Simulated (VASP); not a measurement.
## HC8Cl: single point with PBE+D3(BJ)

The system is HC8Cl, a slab with vacuum.

```
C Cl H
1.0
     4.93140    0.00000    0.00000
    -2.46570    4.27072    0.00000
     0.00000    0.00000   18.00000
C Cl H
8 1 1
Cartesian
  0.0000 1.4236 4.0000
  -1.2329 3.5589 4.0000
  2.4657 1.4236 4.0000
  1.2329 3.5589 4.0000
  1.2329 0.7118 4.0000
  0.0000 2.8471 4.0000
  3.6986 0.7118 4.0000
  2.4657 2.8471 4.0000
  -0.7200 1.4236 5.7600
  0.7200 1.4236 5.7600
```

| Quantity | Value |
| --- | --- |
| Program | VASP 6.6.1 |
| Task | single point |
| Functional | PBE |
| Dispersion | D3(BJ) |
| Potentials or basis | VASP PAW PBE potentials, release 64 (C, Cl, H) |
| Cutoff | 520 eV |
| k mesh | 6 × 6 × 1 |
| Occupations | gaussian, width 0.1 eV |
| Spin | no spin polarisation |
| Dipole correction | yes |
| Further INCAR settings | ALGO = Normal; EDIFF = 1e-06; NBANDS = 31; NELMDL = -8 |

| Property | Result |
| --- | --- |
| Largest force | 12.042 eV/Å |
| Band gap on the k mesh | 0.24 eV |
| Dispersion energy per atom | -0.096 eV |

Forces on the atoms (eV/Å):
```
C    2.081  0.942 -4.489
C   -0.231 -0.325 -0.373
C   -0.494  0.302 -0.904
C   -0.265  0.019 -0.619
C    0.436 -0.302 -0.633
C    0.202  1.503 -2.188
C   -2.332 -2.587 -4.027
C    0.545  0.287 -0.048
Cl   1.554  0.365 11.936
H   -1.495 -0.204  1.344
```

Levels at points of the mesh, in eV from the valence-band top:
```tsv
k point	band 17	band 18	band 19	band 20	band 21	band 22	band 23	band 24
(0.00, 0.00, 0.00)	-3.61	-3.08	-2.27	-0.86	0.72	1.03	1.57	2.44
(0.50, 0.00, 0.00)	-4.71	-4.33	-2.46	-0.02	0.78	1.63	3.30	4.67
(0.00, 0.50, 0.00)	-4.53	-4.07	-2.55	-0.67	1.13	1.96	2.74	4.56
(0.50, 0.50, 0.00)	-4.88	-4.19	-2.21	-0.83	1.07	2.20	3.39	4.46
```

Run time: 16 min on 1 thread of Intel Xeon 8259CL, with other jobs on the host, peak memory 0.63 GiB.
